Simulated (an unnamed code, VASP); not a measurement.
## Ga2O3 in VASP and in the unnamed code

```
Ga O
1.0
     5.05795    2.92021    9.08262
    -5.05795    2.92021    9.08262
     0.00000   -5.84042    9.08262
Ga O
32 48
Cartesian
  0.0000 0.0000 11.6577
  0.0000 0.0000 8.7781
  0.0000 0.0000 1.9662
  0.0000 0.0000 4.8458
  0.0000 -2.9202 16.1991
  0.0000 -2.9202 13.3194
  0.0000 -2.9202 6.5075
  0.0000 -2.9202 9.3871
  -2.5290 1.4601 16.1991
  -2.5290 1.4601 13.3194
  -2.5290 1.4601 6.5075
  -2.5290 1.4601 9.3871
  -2.5290 -1.4601 20.7404
  -2.5290 -1.4601 17.8608
  -2.5290 -1.4601 11.0488
  -2.5290 -1.4601 13.9284
  2.5290 1.4601 16.1991
  2.5290 1.4601 13.3194
  2.5290 1.4601 6.5075
  2.5290 1.4601 9.3871
  2.5290 -1.4601 20.7404
  2.5290 -1.4601 17.8608
  2.5290 -1.4601 11.0488
  2.5290 -1.4601 13.9284
  0.0000 2.9202 20.7404
  0.0000 2.9202 17.8608
  0.0000 2.9202 11.0488
  0.0000 2.9202 13.9284
  0.0000 0.0000 25.2817
  0.0000 0.0000 22.4021
  0.0000 0.0000 15.5901
  0.0000 0.0000 18.4697
  0.7680 1.5900 5.6766
  0.9929 -1.4601 5.6766
  -1.7610 -0.1298 5.6766
  -0.7680 -1.5900 7.9473
  1.7610 0.1298 7.9473
  -0.9929 1.4601 7.9473
  0.7680 -1.3303 10.2179
  0.9929 -4.3803 10.2179
  -1.7610 -3.0501 10.2179
  -0.7680 -4.5102 12.4886
  1.7610 -2.7904 12.4886
  -0.9929 -1.4601 12.4886
  -1.7610 3.0501 10.2179
  -1.5360 0.0000 10.2179
  -4.2899 1.3303 10.2179
  -3.2970 -0.1298 12.4886
  -0.7680 1.5900 12.4886
  -3.5219 2.9202 12.4886
  -1.7610 0.1298 14.7593
  -1.5360 -2.9202 14.7593
  -4.2899 -1.5900 14.7593
  -3.2970 -3.0501 17.0299
  -0.7680 -1.3303 17.0299
  -3.5219 0.0000 17.0299
  3.2970 3.0501 10.2179
  3.5219 0.0000 10.2179
  0.7680 1.3303 10.2179
  1.7610 -0.1298 12.4886
  4.2899 1.5900 12.4886
  1.5360 2.9202 12.4886
  3.2970 0.1298 14.7593
  3.5219 -2.9202 14.7593
  0.7680 -1.5900 14.7593
  1.7610 -3.0501 17.0299
  4.2899 -1.3303 17.0299
  1.5360 0.0000 17.0299
  0.7680 4.5102 14.7593
  0.9929 1.4601 14.7593
  -1.7610 2.7904 14.7593
  -0.7680 1.3303 17.0299
  1.7610 3.0501 17.0299
  -0.9929 4.3803 17.0299
  0.7680 1.5900 19.3006
  0.9929 -1.4601 19.3006
  -1.7610 -0.1298 19.3006
  -0.7680 -1.5900 21.5712
  1.7610 0.1298 21.5712
  -0.9929 1.4601 21.5712
```

Alike in both runs: task single point; functional PBE; k mesh 1 × 1 × 1; occupations fermi-dirac, width 0.01 eV; no spin polarisation.

|  | VASP | unnamed code |
| --- | --- | --- |
| version | VASP 6.6.1 | unnamed code |
| potentials or method | VASP PAW PBE potentials, release 64 (Ga_d, O) | plane-wave PAW DFT |
| plane-wave cutoff (eV) | 520 | 420 |
| valence electrons in the cell | 704 | 704 |

The unnamed code gave:

| Quantity | Value |
| --- | --- |
| gap on the k mesh at the Fermi level (eV) | 2.54 |
| rms of the force components (eV/Å) | 0.007 |

Task: Estimate VASP's values.

Result: gap on the k mesh at the Fermi level (eV): 2.53; rms of the force components (eV/Å): 0.011.

The k mesh is coarse, so the values compare programs but aren't converged.

How long it took:

|  | VASP | unnamed code |
| --- | --- | --- |
| wall time | not given | 24 s |
| run on | 1 core | 8 threads |
| processor | Intel Xeon 8259CL | Intel Xeon at 2.5 GHz (Skylake/Cascade Lake) |
| launch command | `mpirun -np 1 vasp_gam > vasp.out` | `dft run input.yaml --threads 8 --pin off --max-ram 19783MiB --backend cpu --events-out ev --progress --plain --runs-dir out` |

Each run was timed once on a host shared with other jobs, which can slow it. A time includes anything else that the run computed. The unnamed code was a development build. These times show the scale of the cost.
